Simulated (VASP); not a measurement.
Input of a VASP 6.6.1 run:

The input INCAR:

```
PREC = Accurate ; ENCUT = 520
EDIFF = 1E-6 ; ISMEAR = 0
SIGMA = 0.2 ; LREAL = F
LASPH = T ; NELM = 100
ALGO = Normal ; ISIF = 2
LWAVE = F ; LCHARG = F
GGA = PE ; NBANDS = 22
```

The input KPOINTS:

```
Automatic mesh
0
Gamma
  6 6 6
```

Contents of POSCAR:

```
Li
1.0
    6.0745668163      0.0000000000      0.0000000000
    0.0000000000      6.0745668163      0.0000000000
   -3.0372834082     -3.0372834082      4.3823102334
Li
8
Direct
    0.2500000000      0.2500000000      0.0000000000
    0.2500000000      0.2500000000      0.5000000000
    0.7500000000      0.2500000000      0.5000000000
    0.7500000000      0.2500000000      0.0000000000
    0.2500000000      0.7500000000      0.5000000000
    0.2500000000      0.7500000000      0.0000000000
    0.7500000000      0.7500000000      0.0000000000
    0.7500000000      0.7500000000      0.5000000000
```

Potentials or basis: VASP PAW PBE potentials, release 64 (Li_sv).

Command:

```sh
$ cat potpaw_PBE.64/Li_sv/POTCAR > POTCAR
$ mpirun -np 1 vasp_std > vasp.out
```

(1) Predict the band gap on the k mesh.

Results:

(1) zero (bands 12 and 13 overlap by 1.00 eV).

Time and hardware: the PBE single point behind this (8 atoms in its input) took 69 s of wall time on one MPI rank of Intel Xeon 6975P-C (Granite Rapids). The host was shared with other jobs.
